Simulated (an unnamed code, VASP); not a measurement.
Two plane-wave programs on Rb3Zn

```xyz
4
Lattice="-3.1397 3.1397 6.3175 3.1397 -3.1397 6.3175 3.1397 3.1397 -6.3175" Properties=species:S:1:pos:R:3 pbc="T T T"
Rb    0.0000    0.0000    6.3175
Rb    3.1397    0.0000    3.1588
Rb    0.0000    3.1397    3.1588
Zn    0.0000    0.0000    0.0000
```

Alike in both runs: task single point; functional PBE; k mesh 6 × 6 × 6; occupations fermi-dirac, width 0.05 eV; no spin polarisation.

|  | VASP | unnamed code |
| --- | --- | --- |
| version | VASP 6.6.1 | unnamed code |
| potentials or method | VASP PAW PBE potentials, release 64 (Rb_sv, Zn) | unnamed-code PAW |
| plane-wave cutoff (eV) | 520 | 420 |
| valence electrons in the cell | 39 | 39 |

|  | VASP | unnamed code | unnamed code less VASP |
| --- | --- | --- | --- |
| gap on the k mesh at the Fermi level (eV) | none | none | - |
| pressure (GPa) | 0.1 | 0.1 | 0.00 |
| traceless stress, the component that is largest in VASP (GPa) | -0.07 | -0.07 | 0.000 |

A gap of «none» marks a metal or a gap that the smearing closes.

Time and hardware:

- unnamed code: 13 s of wall time on 2 threads of an Intel Xeon at 2.5 GHz (Skylake/Cascade Lake), started by `dft run input.yaml --threads 2 --pin off --max-ram 5120MiB --backend cpu --events-out ev --progress --plain --runs-dir out`.

Each run was timed once on a host shared with other jobs, which can slow it. A run may also have computed things that aren't shown. The unnamed code was a development build. These times show the scale of the cost.
